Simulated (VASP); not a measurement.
Write the native input for VASP 6.6.1 that does the following.

```yaml
Task: single point
Functional: PBE
Potentials_or_basis: VASP PAW PBE potentials, release 64 (Ge_d, Sn_d)
Cutoff: 520 eV
k_mesh: 6 × 6 × 2
Occupations: fermi-dirac, width 0.02 eV
Spin: no spin polarisation
Dipole_correction: no
Further_INCAR_settings: ALGO = Normal; EDIFF = 1e-07; NBANDS = 51
```

The structure of Sn2Ge lies in POSCAR:

```
Sn2Ge
1.0
    4.5107468191      0.0000000000      0.0000000000
   -2.2553734095      3.9064213354      0.0000000000
    0.0000000000      0.0000000000     11.0298795137
Ge Sn
2 4
Direct
    0.3333333333      0.6666666667      0.7066747212
    0.6666666667      0.3333333333      0.2933252788
    0.0000000000      0.0000000000      0.3686619603
    0.6666666667      0.3333333333      0.0494987088
    0.0000000000      0.0000000000      0.6313380397
    0.3333333333      0.6666666667      0.9505012912
```

The input as run:

INCAR

```
SYSTEM = Sn2Ge
  PREC = Accurate
  ENCUT = 520
  EDIFF = 1E-7
  ISMEAR = -1
  SIGMA = 0.02
  LREAL = .False.
  LASPH = .True.
  NELM = 60
  ALGO = Normal
  ISIF = 2
  LWAVE = .False.
  LCHARG = .False.
  GGA = PE
  NBANDS = 51
```

KPOINTS

```
regular mesh
0
Gamma
  6 6 2
  0 0 0
```

Potentials or basis: VASP PAW PBE potentials, release 64 (Ge_d, Sn_d).

Launch:

```sh
$ cat potpaw_PBE.64/Ge_d/POTCAR potpaw_PBE.64/Sn_d/POTCAR > POTCAR
$ mpirun -np 1 vasp_std > vasp.out
```

It gave:

| Item | Value |
| --- | --- |
| Pressure | 0.0 GPa |
| Largest force | 0.004 eV/Å |
| Band gap on the k mesh | zero (bands 42 and 43 overlap by 0.30 eV) |

Caveat: semilocal functionals underestimate gaps, and a narrow one can read as zero; spin-orbit coupling is left out, which moves the levels of the heavy elements.

Run time: 2.6 min on 1 thread of Oxide Virtual Turin-like Processor (shared host), peak memory 0.34 GiB.
